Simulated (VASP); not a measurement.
# ScF (P4/nmm) in VASP: single point with PBE

Aim: the single point of ScF with PBE.

Program: VASP 6.6.1. These are calculated values, not measurements. Logs are shortened: lines on timing, memory, paths and dates and some standing lists are left out, and cuts for length are marked.

## (1) The cell of the first run

The structure is tetragonal, space group P4/nmm (No. 129). The conventional cell has a = 3.501 Å, b = 3.501 Å, c = 5.180 Å, α = 90.00°, β = 90.00°, γ = 90.00°. Sc (site symmetry 4mm) has 4 F at 2.24 Å within 3.0 Å. Within 3.0 Å of F (site symmetry -4m2) lie 4 Sc at 2.24 Å and 4 F at 2.48 Å.

## (2) Single point, PBE

Input file INCAR:

```
SYSTEM = ScF
ALGO = Normal
EDIFF = 1E-6
ENCUT = 600
GGA = PE
GGA_COMPAT = .FALSE.
ISIF = 2
ISMEAR = 0
LASPH = .TRUE.
LCHARG = .FALSE.
LREAL = .FALSE.
LWAVE = .FALSE.
NBANDS = 26
NELM = 120
PREC = Accurate
SIGMA = 0.1
```

Input file KPOINTS:

```
k-points
0
G
  6 6 4
  0 0 0
```

Input file POSCAR:

```
ScF
1.0
    3.5012640464      0.0000000000      0.0000000000
    0.0000000000      3.5012640464      0.0000000000
    0.0000000000      0.0000000000      5.1799383539
Sc F
2 2
Direct
    0.5000000000      0.0000000000      0.7290467057
    0.0000000000      0.5000000000      0.2709532943
    0.5000000000      0.5000000000      0.0000000000
    0.0000000000      0.0000000000      0.0000000000
```

Potentials or basis: VASP PAW PBE potentials, release 64 (Sc_sv, F).

On the command line:

```sh
> cat potpaw_PBE.64/Sc_sv/POTCAR potpaw_PBE.64/F/POTCAR > POTCAR
> mpirun -np 1 vasp_std > vasp.out
```

OUTCAR:

```text
SYSTEM = ScF
   EDIFF = 1E-6
   ENCUT = 600
   GGA = PE
   ISIF = 2
   ISMEAR = 0
   LASPH = .TRUE.
   LREAL = .FALSE.
   NELM = 120
   PREC = Accurate

 ion  position               nearest neighbor table
   1  0.500  0.000  0.729-   3 2.24   4 2.24   3 2.24   4 2.24   2 3.43   2 3.43   2 3.43   2 3.43

   2  0.000  0.500  0.271-   3 2.24   4 2.24   4 2.24   3 2.24   1 3.43   1 3.43   1 3.43   1 3.43

   3  0.500  0.500  0.000-   1 2.24   2 2.24   1 2.24   2 2.24
   4  0.000  0.000  0.000-   1 2.24   2 2.24   2 2.24   1 2.24

  LATTYP: Found a simple tetragonal cell.
 ALAT       =     3.5012640464
 C/A-ratio  =     1.4794480751

  Lattice vectors:

 A1 = (   3.5012640464,   0.0000000000,   0.0000000000)
 A2 = (   0.0000000000,   3.5012640464,   0.0000000000)
 A3 = (   0.0000000000,   0.0000000000,   5.1799383539)

Analysis of symmetry for initial positions (statically):
=====================================================================
 Subroutine PRICEL returns:
 Original cell was already a primitive cell.

 Routine SETGRP: Setting up the symmetry group for a
 simple tetragonal supercell.

 Subroutine GETGRP returns: Found 16 space group operations
 (whereof  8 operations were pure point group operations)
 out of a pool of 16 trial point group operations.

The static configuration has the point symmetry D_2d.
 The point group associated with its full space group is D_4h.

Analysis of symmetry for dynamics (positions and initial velocities):
=====================================================================
 Subroutine PRICEL returns:
 Original cell was already a primitive cell.

 Routine SETGRP: Setting up the symmetry group for a
 simple tetragonal supercell.

 Subroutine GETGRP returns: Found 16 space group operations
 (whereof  8 operations were pure point group operations)
 out of a pool of 16 trial point group operations.

The dynamic configuration has the point symmetry D_2d.
 The point group associated with its full space group is D_4h.

 Subroutine INISYM returns: Found 16 space group operations
 (whereof  8 operations are pure point group operations),
 and found     1 'primitive' translations

----------------------------------------------------------------------------------------

                                     Primitive cell

  volume of cell :      63.5001

  direct lattice vectors                    reciprocal lattice vectors
     3.501264046  0.000000000  0.000000000     0.285611136  0.000000000  0.000000000
     0.000000000  3.501264046  0.000000000     0.000000000  0.285611136  0.000000000
     0.000000000  0.000000000  5.179938354     0.000000000  0.000000000  0.193052491

  length of vectors
     3.501264046  3.501264046  5.179938354     0.285611136  0.285611136  0.193052491

  position of ions in fractional coordinates (direct lattice)
     0.500000000  0.000000000  0.729046706
     0.000000000  0.500000000  0.270953294
     0.500000000  0.500000000  0.000000000
     0.000000000  0.000000000  0.000000000

  ion indices of the primitive-cell ions
   primitive index   ion index
                 1           1
                 2           2
                 3           3
                 4           4

----------------------------------------------------------------------------------------

 KPOINTS: k-points

Automatic generation of k-mesh.
 Grid dimensions read from file:
 generate k-points for:    6    6    4

 Generating k-lattice:

  Cartesian coordinates                     Fractional coordinates (reciprocal lattice)
     0.047601856  0.000000000  0.000000000     0.166666667  0.000000000  0.000000000
     0.000000000  0.047601856  0.000000000     0.000000000  0.166666667  0.000000000
     0.000000000  0.000000000  0.048263123     0.000000000  0.000000000  0.250000000

  Length of vectors
     0.047601856  0.047601856  0.048263123

  Shift w.r.t. Gamma in fractional coordinates (k-lattice)
     0.000000000  0.000000000  0.000000000

 Subroutine IBZKPT returns following result:
 ===========================================

 Found     30 irreducible k-points:

 Following reciprocal coordinates:
            Coordinates               Weight
  0.000000  0.000000  0.000000      1.000000
  0.166667  0.000000  0.000000      4.000000
  0.333333  0.000000  0.000000      4.000000
  0.500000  0.000000  0.000000      2.000000
  0.166667  0.166667  0.000000      4.000000
  0.333333  0.166667  0.000000      8.000000
[... 16 lines left out ...]
  0.333333  0.000000  0.500000      4.000000
  0.500000  0.000000  0.500000      2.000000
 [... further k-points ...]
   k-points           NKPTS =     30   k-points in BZ     NKDIM =     30   number of bands    NBANDS=     26
   number of dos      NEDOS =    301   number of ions     NIONS =      4
   total plane-waves  NPLWV =  32928
   dimension x,y,z NGX =    28 NGY =   28 NGZ =   42
   dimension x,y,z NGXF=    56 NGYF=   56 NGZF=   84
   ions per type =               2   2
   NGX,Y,Z   is equivalent  to a cutoff of  13.29, 13.29, 13.48 a.u.
   NGXF,Y,Z  is equivalent  to a cutoff of  26.59, 26.59, 26.96 a.u.
 SYSTEM =  ScF
   PREC   = accura    normal or accurate (medium, high low for compatibility)
   ISTART =      0    job   : 0-new  1-cont  2-samecut
   ICHARG =      2    charge: 1-file 2-atom 10-const
   ISPIN  =      1    spin polarized calculation?
   LNONCOLLINEAR =      F non collinear calculations
   LSORBIT =      F    spin-orbit coupling
   LASPH  =      T    aspherical Exc in radial PAW
   ENCUT  =  600.0 eV  44.10 Ry    6.64 a.u.   6.99  6.99 10.35*2*pi/ulx,y,z
   NELM   =    120;   NELMIN=  2; NELMDL= -5     # of ELM steps
   EDIFF  = 0.1E-05   stopping-criterion for ELM
   LREAL  =      F    real-space projection
   EDIFFG = 0.1E-04   stopping-criterion for IOM
   NSW    =      0    number of steps for IOM
   IBRION =     -1    ionic relax: 0-MD 1-quasi-New 2-CG
   NFREE  =      0    steps in history (QN), initial steepest desc. (CG)
   ISIF   =      2    stress and relaxation
   ISYM   =      2    0-nonsym 1-usesym 2-fastsym
   POTIM  = 0.5000    time-step for ionic-motion
   TEBEG  =    0.0;   TEEND  =   0.0 temperature during run
   PSTRESS=    0.0 pullay stress
   NELECT =      36.0000    total number of electrons
   NUPDOWN=      -1.0000    fix difference up-down
   EMIN   =  10.00;   EMAX   =-10.00  energy-range for DOS
   EFERMI =   0.00;   METHOD = LEGACY
   ISMEAR =     0;   SIGMA  =   0.10  broadening in eV -4-tet -1-fermi 0-gaus
   EFERMI_NEDOS =   21; number of points for ismear=-14 and -15
   IALGO  =     38    algorithm
   IMIX   =      4    mixing-type and parameters
     AMIX     =   0.40;   BMIX     =  1.00
     AMIX_MAG =   1.60;   BMIX_MAG =  1.00
  volume/ion in A,a.u.               =      15.88       107.13
  Fermi-wavevector in a.u.,A,eV,Ry     =   1.354932  2.560451 24.978136  1.835841
  Thomas-Fermi vector in A             =   2.482062
   LORBIT       =      0    0 simple, 1 ext, 2 COOP (PROOUT), +10 PAW based schemes
   GGA     = PE    functional components
   LHFCALC =     F    Hartree Fock is set to
   AEXX    =    0.0000 exact exchange contribution
   IVDW    =     0    specifies the selected vdW correction
   LEPSILON=     F    determine dielectric tensor
   LRPA    =     F    only Hartree local field effects (RPA)
 non-spin polarized calculation
 Gauss-broadening in eV      SIGMA  =   0.10
  energy-cutoff  :      600.00
  volume of cell :       63.50
 maximum number of plane-waves:      2134
 NGX is ok and might be reduce to    28

 number of electron      36.0000011 magnetization

 Free energy of the ion-electron system (eV)
  ---------------------------------------------------
  ext. energy  EPLUGINS =         0.00000000
  ---------------------------------------------------
  free energy    TOTEN  =       -25.97791766 eV

  energy without entropy =      -25.95479669  energy(sigma->0) =      -25.96635717

 E-fermi :   4.5182     XC(G=0): -10.1484

 val. band max:        4.5108970588   @ k =   0.1667   0.1667   0.2500
 cond. band min:       4.5437600351   @ k =   0.3333   0.3333   0.5000
 fundamental gap:      0.0328629763
 Fermi energy:         4.5181715204

 k-point     1 :       0.0000    0.0000    0.0000
  band No.  band energies     occupation
      1     -45.9772      2.00000
      2     -45.9451      2.00000
      3     -24.9794      2.00000
      4     -24.6036      2.00000
      5     -24.6036      2.00000
      6     -24.5331      2.00000
[... 18 lines left out ...]
     25       6.8631      0.00000
     26       7.3037      0.00000

 k-point     2 :       0.1667    0.0000    0.0000
  band No.  band energies     occupation
      1     -45.9727      2.00000
      2     -45.9449      2.00000
      3     -24.9496      2.00000
      4     -24.6628      2.00000
      5     -24.5966      2.00000
      6     -24.5697      2.00000
[... 18 lines left out ...]
     25       7.1147      0.00000
     26       7.2318      0.00000

 k-point     3 :       0.3333    0.0000    0.0000
  band No.  band energies     occupation
      1     -45.9620      2.00000
      2     -45.9459      2.00000
      3     -24.8991      2.00000
      4     -24.7806      2.00000
      5     -24.6017      2.00000
      6     -24.5791      2.00000
[... 18 lines left out ...]
     25       7.3328      0.00000
     26       7.4727      0.00000

 k-point     4 :       0.5000    0.0000    0.0000
  band No.  band energies     occupation
      1     -45.9515      2.00000
      2     -45.9515      2.00000
      3     -24.8637      2.00000
      4     -24.8637      2.00000
      5     -24.5592      2.00000
      6     -24.5592      2.00000
[... 18 lines left out ...]
     25       7.4288      0.00000
     26       7.4288      0.00000

 k-point     5 :       0.1667    0.1667    0.0000
  band No.  band energies     occupation
      1     -45.9684      2.00000
      2     -45.9443      2.00000
      3     -24.9305      2.00000
      4     -24.7019      2.00000
      5     -24.6112      2.00000
      6     -24.5791      2.00000
[... 18 lines left out ...]
     25       7.0552      0.00000
     26       7.2802      0.00000

 k-point     6 :       0.3333    0.1667    0.0000
  band No.  band energies     occupation
      1     -45.9585      2.00000
      2     -45.9446      2.00000
      3     -24.9084      2.00000
      4     -24.8110      2.00000
      5     -24.6039      2.00000
      6     -24.5906      2.00000
[... 427 lines left out ...]
 k-point    21 :       0.0000    0.0000    0.5000
  band No.  band energies     occupation
      1     -45.9643      2.00000
      2     -45.9581      2.00000
      3     -24.9085      2.00000
      4     -24.5756      2.00000
      5     -24.5756      2.00000
      6     -24.5613      2.00000
[... 18 lines left out ...]
     25       6.6101      0.00000
     26       7.8264      0.00000

 k-point    22 :       0.1667    0.0000    0.5000
  band No.  band energies     occupation
      1     -45.9615      2.00000
      2     -45.9561      2.00000
      3     -24.9296      2.00000
      4     -24.6385      2.00000
      5     -24.5723      2.00000
      6     -24.5599      2.00000
[... 18 lines left out ...]
     25       6.6489      0.00000
     26       7.8064      0.00000

 k-point    23 :       0.3333    0.0000    0.5000
  band No.  band energies     occupation
      1     -45.9555      2.00000
      2     -45.9523      2.00000
      3     -24.9577      2.00000
      4     -24.7960      2.00000
      5     -24.5650      2.00000
      6     -24.5578      2.00000
[... 18 lines left out ...]
     25       7.1658      0.00000
     26       7.4804      0.00000

 k-point    24 :       0.5000    0.0000    0.5000
  band No.  band energies     occupation
      1     -45.9515      2.00000
      2     -45.9515      2.00000
      3     -24.9220      2.00000
      4     -24.9220      2.00000
      5     -24.5591      2.00000
      6     -24.5591      2.00000
[... 18 lines left out ...]
     25       7.1491      0.00000
     26       7.1491      0.00000

 [... further k-points ...]
[... 5 lines left out ...]
  --------------------------------------------------------------------------------------
  -------------------------------------------------------------------------------------
  Total       -0.0407756     -0.0407756      0.2516501      0.0000000      0.0000000      0.0000000
  in kB       -1.0288131     -1.0288131      6.3494103      0.0000000      0.0000000      0.0000000
  external PRESSURE =       1.4305947 kB  Pullay stress =       0.0000000 kB

 VOLUME and BASIS-vectors are now :
 -----------------------------------------------------------------------------
  energy-cutoff  :      600.00
  volume of cell :       63.50
      direct lattice vectors                 reciprocal lattice vectors
     3.501264046  0.000000000  0.000000000     0.285611136  0.000000000  0.000000000
     0.000000000  3.501264046  0.000000000     0.000000000  0.285611136  0.000000000
     0.000000000  0.000000000  5.179938354     0.000000000  0.000000000  0.193052491

 POSITION                                       TOTAL-FORCE (eV/Angst)
 -----------------------------------------------------------------------------------
      1.75063      0.00000      3.77642        -0.000000      0.000000     -0.022548
      0.00000      1.75063      1.40352         0.000000      0.000000      0.022548
      1.75063      1.75063      0.00000         0.000000      0.000000      0.000000
      0.00000      0.00000      0.00000         0.000000     -0.000000      0.000000
 -----------------------------------------------------------------------------------
    total drift:                                0.000000      0.000000     -0.000000

  FREE ENERGIE OF THE ION-ELECTRON SYSTEM (eV)
  ---------------------------------------------------
  free  energy   TOTEN  =       -25.9779176573 eV

  energy  without entropy=      -25.9547966914  energy(sigma->0) =      -25.96635717
```

Wall time 31 s (1 thread of Intel Xeon 8481C, shared host); peak memory 0.2 GiB.

Results:

```yaml
Free_energy: -25.9779 eV
Pressure: 0.1 GPa
Largest_force: 0.023 eV/Å
Band_gap_on_the_k_mesh: zero (bands 18 and 19 overlap by 0.18 eV)
```

Forces on the atoms (eV/Å):
```
Sc   0.000  0.000 -0.023
Sc   0.000  0.000  0.023
F    0.000  0.000  0.000
F    0.000  0.000  0.000
```

Stress tensor (GPa, compression positive):
```
-0.10  0.00  0.00
 0.00 -0.10  0.00
 0.00  0.00  0.63
```

The gap in the log of VASP goes by the Fermi energy; the results here count the filled bands.